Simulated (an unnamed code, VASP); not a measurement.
Two plane-wave programs on La2O3

```
CELL_PARAMETERS angstrom
3.93078 0.00000 0.00000
-1.96539 3.40415 0.00000
0.00000 0.00000 6.11195
ATOMIC_POSITIONS crystal
La 0.66667 0.33333 0.75376
La 0.33333 0.66667 0.24624
O 0.66667 0.33333 0.35411
O 0.33333 0.66667 0.64589
O 0.00000 0.00000 0.00000
```

Alike in both runs: task relaxation of cell and atoms; functional PBE; dispersion D3(BJ); k mesh 6 × 6 × 4; no spin polarisation.

|  | VASP | unnamed code |
| --- | --- | --- |
| version | VASP 6.6.1 | unnamed code |
| potentials or method | VASP PAW PBE potentials, release 64 (La, O), cutoff 600 eV | plane waves, PAW |
| occupations | gaussian, width 0.01 eV | fixed |
| valence electrons in the cell | 40 | 40 |

The unnamed code gave:

```
relaxed volume (Å³/atom)                                                      : 16.26
relaxed length of the cell vector where the two differ most in proportion (Å) : 3.923
```

Task: Estimate VASP's values.

Result: Relaxed volume (Å³/atom): 16.21; relaxed length of the cell vector where the two differ most in proportion (Å): 3.918.

Spin-orbit coupling is off throughout.
